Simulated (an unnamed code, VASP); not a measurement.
**One calculation of CoSi, two programs**

The input INCAR:

```
ALGO = Normal
EDIFF = 1E-6
ENCUT = 600
GGA = PE
GGA_COMPAT = False
ISIF = 2
ISMEAR = 0
LASPH = True
LCHARG = False
LREAL = False
LWAVE = False
NBANDS = 66
NELM = 120
PREC = Accurate
SIGMA = 0.15
```

The input KPOINTS:

```
k-points
0
Gamma
  9 9 5
```

File POSCAR:

```
CoSi
1.0
    0.0000000000     -4.4308490675      0.0000000000
    0.0000000000      0.0000000000     -4.4308490675
    8.5616981350      0.0000000000      0.0000000000
Co Si
8 8
Direct
    0.8549810878      0.8549810878      0.8513300047
    0.8549810878      0.8549810878      0.3338101158
    0.1450189122      0.3549810878      0.9599896064
    0.1450189122      0.3549810878      0.4424697176
    0.6450189122      0.1450189122      0.0750501713
    0.6450189122      0.1450189122      0.5925700602
    0.3549810878      0.6450189122      0.1837097731
    0.3549810878      0.6450189122      0.7012296620
    0.1568402896      0.1568402896      0.1775919752
    0.1568402896      0.1568402896      0.6951118641
    0.8431597104      0.6568402896      0.0811679692
    0.8431597104      0.6568402896      0.5986878581
    0.3431597104      0.8431597104      0.9538718085
    0.3431597104      0.8431597104      0.4363519196
    0.6568402896      0.3431597104      0.8574478026
    0.6568402896      0.3431597104      0.3399279137
```

Input for the unnamed code:

```yaml
crystal:
  lattice:
    - [0.0, -4.4308490675, 0.0]
    - [0.0, 0.0, -4.4308490675]
    - [8.561698135, 0.0, 0.0]
  atoms:
    - { symbol: Co, position: [0.8549810878, 0.8549810878, 0.8513300047] }
    - { symbol: Co, position: [0.8549810878, 0.8549810878, 0.3338101158] }
    - { symbol: Co, position: [0.1450189122, 0.3549810878, 0.9599896064] }
    - { symbol: Co, position: [0.1450189122, 0.3549810878, 0.4424697176] }
    - { symbol: Co, position: [0.6450189122, 0.1450189122, 0.0750501713] }
    - { symbol: Co, position: [0.6450189122, 0.1450189122, 0.5925700602] }
    - { symbol: Co, position: [0.3549810878, 0.6450189122, 0.1837097731] }
    - { symbol: Co, position: [0.3549810878, 0.6450189122, 0.701229662] }
    - { symbol: Si, position: [0.1568402896, 0.1568402896, 0.1775919752] }
    - { symbol: Si, position: [0.1568402896, 0.1568402896, 0.6951118641] }
    - { symbol: Si, position: [0.8431597104, 0.6568402896, 0.0811679692] }
    - { symbol: Si, position: [0.8431597104, 0.6568402896, 0.5986878581] }
    - { symbol: Si, position: [0.3431597104, 0.8431597104, 0.9538718085] }
    - { symbol: Si, position: [0.3431597104, 0.8431597104, 0.4363519196] }
    - { symbol: Si, position: [0.6568402896, 0.3431597104, 0.8574478026] }
    - { symbol: Si, position: [0.6568402896, 0.3431597104, 0.3399279137] }
basis:
  ecutwfc: 420
kpoints:
  mp_grid: { grid: [9, 9, 5] }
hamiltonian:
  xc: pbe
scf:
  occupations: { method: gaussian, width: 0.15 }
output:
  forces: true
  stress: true
  eigenvalues: true
```

Alike in both runs: task single point; functional PBE; k mesh 9 × 9 × 5; occupations gaussian, width 0.15 eV; no spin polarisation.

|  | VASP | unnamed code |
| --- | --- | --- |
| version | VASP 6.6.1 | unnamed code |
| potentials or method | VASP PAW PBE potentials, release 64 (Co, Si) | scalar-relativistic, plane waves, PAW |
| plane-wave cutoff (eV) | 600 | 420 |
| valence electrons in the cell | 104 | 168 |

|  | VASP | unnamed code | unnamed code less VASP |
| --- | --- | --- | --- |
| gap on the k mesh at the Fermi level (eV) | none | none | - |
| pressure (GPa) | 11.8 | 11.9 | +0.11 |
| traceless stress, the component that is largest in VASP (GPa) | 8.98 | 8.91 | -0.063 |
| rms of the force components (eV/Å) | 1.109 | 1.098 | -0.0114 |

Atom by atom the forces differ by 0.013 eV/Å (rms over components). A gap of «none» marks a metal or a gap that the smearing closes. VASP's potentials hold 104 valence electrons a cell and the unnamed code's 168, so a difference there can come from the potentials and not from the codes.

Run times:

- unnamed code: 58 s of wall time on 2 threads of an Intel Xeon 6975P-C (Granite Rapids), started by `dft run input.yaml --threads 2 --pin off --max-ram 5120MiB --backend cpu --events-out ev --progress --plain --runs-dir out`.

Each time is that of a single run on a shared host, so it is rough. A run may also have computed things that aren't shown. The unnamed code was a development build. These times show the scale of the cost.
